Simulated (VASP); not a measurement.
A run of VASP 6.6.1:

The input INCAR:

```
SYSTEM = Tl12F
ALGO = Normal ; EDIFF = 1E-6
ENCUT = 520 ; GGA = PE
ISIF = 2 ; ISMEAR = -1
LASPH = .TRUE. ; LCHARG = .FALSE.
LREAL = .FALSE. ; LWAVE = .FALSE.
NBANDS = 94 ; NELM = 100
PREC = Accurate ; SIGMA = 0.1
```

Contents of KPOINTS:

```
k-points
0
G
  3 2 3
  0 0 0
```

POSCAR

```
Tl12F
1.0
    6.9200000000      0.0000000000      0.0000000000
   -5.1900000000      8.9893440000      0.0000000000
    0.0000000000      0.0000000000      5.5325400000
Tl F
12 1
Direct
   -0.0028775719     -0.0015875013     -0.0117574886
    0.1655038818      0.2243202771      0.4653743760
    0.0009463437      0.3225205414     -0.0330437947
    0.1869941669      0.5640878203      0.5297749711
    0.0223585984      0.6897623689     -0.0154794734
    0.1559066989      0.8848461157      0.4830518846
    0.5093838766      0.0025086172      0.0136106285
    0.6388851203      0.1999980319      0.5129071307
    0.4868686227      0.3284986570     -0.0219542529
    0.6630245455      0.5634840341      0.5298715109
    0.5000979713      0.6658340384      0.0374006972
    0.6734858527      0.8931543437      0.5108388555
    0.8431463931      0.4490635557      0.2524133552
```

Potentials or basis: VASP PAW PBE potentials, release 64 (Tl_d, F).

Launch:

```bash
$ cat potpaw_PBE.64/Tl_d/POTCAR potpaw_PBE.64/F/POTCAR > POTCAR
$ mpirun -np 1 vasp_std > vasp.out
```

Hardware: 1 thread of Intel(R) Xeon(R) Processor (Emerald Rapids) (shared host).

Problem. Estimate the wall time of this run.

Solution. It took 7.9 min on 1 thread of Intel(R) Xeon(R) Processor (Emerald Rapids) (shared host), peak memory 0.57 GiB. Counts: scf iterations 16, k points 10.
